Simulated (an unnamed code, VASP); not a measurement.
AlP in VASP and in the unnamed code

The input INCAR:

```
SYSTEM = AlP
  PREC = Accurate
  ENCUT = 400
  EDIFF = 1E-6
  ISMEAR = 0
  SIGMA = 0.01
  LREAL = .FALSE.
  LASPH = .TRUE.
  NELM = 120
  ALGO = Normal
  ISIF = 2
  LWAVE = .FALSE.
  LCHARG = .FALSE.
  LDIPOL = .TRUE.
  IDIPOL = 3
  DIPOL = 0.5 0.5 0.333
  GGA = PE
  NBANDS = 11
  GGA_COMPAT = .FALSE.
  NELMDL = -8
```

The input KPOINTS:

```
Automatic mesh
0
G
  6 6 1
  0 0 0
```

The input POSCAR:

```
AlP
1.0
    3.9177333256      0.0000000000      0.0000000000
   -1.9588666628      3.3928565852      0.0000000000
    0.0000000000      0.0000000000     24.6000000000
Al P
1 1
Direct
    0.3333333333      0.6666666667      0.3332996144
    0.6666666667      0.3333333333      0.3333670523
```

Input for the unnamed code:

```yaml
crystal:
  lattice:
    - [3.9177333256, 0.0, 0.0]
    - [-1.9588666628, 3.3928565852, 0.0]
    - [0.0, 0.0, 24.6]
  atoms:
    - { symbol: Al, position: [0.3333333333, 0.6666666667, 0.3332996144] }
    - { symbol: P, position: [0.6666666667, 0.3333333333, 0.3333670523] }
  periodic: [true, true, false]
kpoints:
  mp_grid: { grid: [6, 6, 1] }
hamiltonian:
  xc: pbe
scf:
  occupations: { method: fixed }
  n_extra_bands: 4
output:
  forces: true
  stress: true
  eigenvalues: true
```

Alike in both runs: task single point; functional PBE; k mesh 6 × 6 × 1; no spin polarisation.

|  | VASP | unnamed code |
| --- | --- | --- |
| version | VASP 6.6.1 | unnamed code |
| potentials or method | VASP PAW PBE potentials, release 64 (Al, P) | plane waves, PAW |
| plane-wave cutoff (eV) | 400 | 420 |
| occupations | gaussian, width 0.01 eV | fixed |
| valence electrons in the cell | 8 | 8 |

|  | VASP | unnamed code | unnamed code less VASP |
| --- | --- | --- | --- |
| gap on the k mesh at the Fermi level (eV) | 2.37 | 2.37 | -0.006 |

How long it took:

|  | VASP | unnamed code |
| --- | --- | --- |
| wall time | not given | 1.2 s |
| run on | 1 core | 4 threads |
| processor | Intel Xeon 8259CL | Arm Neoverse V1 |
| launch command | `mpirun -np 1 vasp_std > vasp.out` | `dft run input.yaml --threads 4 --pin off --max-ram 4608MiB --backend cpu --events-out ev --progress --plain --runs-dir out` |

Each run was timed once on a host shared with other jobs, which can slow it. A run may also have computed things that aren't shown. The unnamed code was a development build. These times show the scale of the cost.
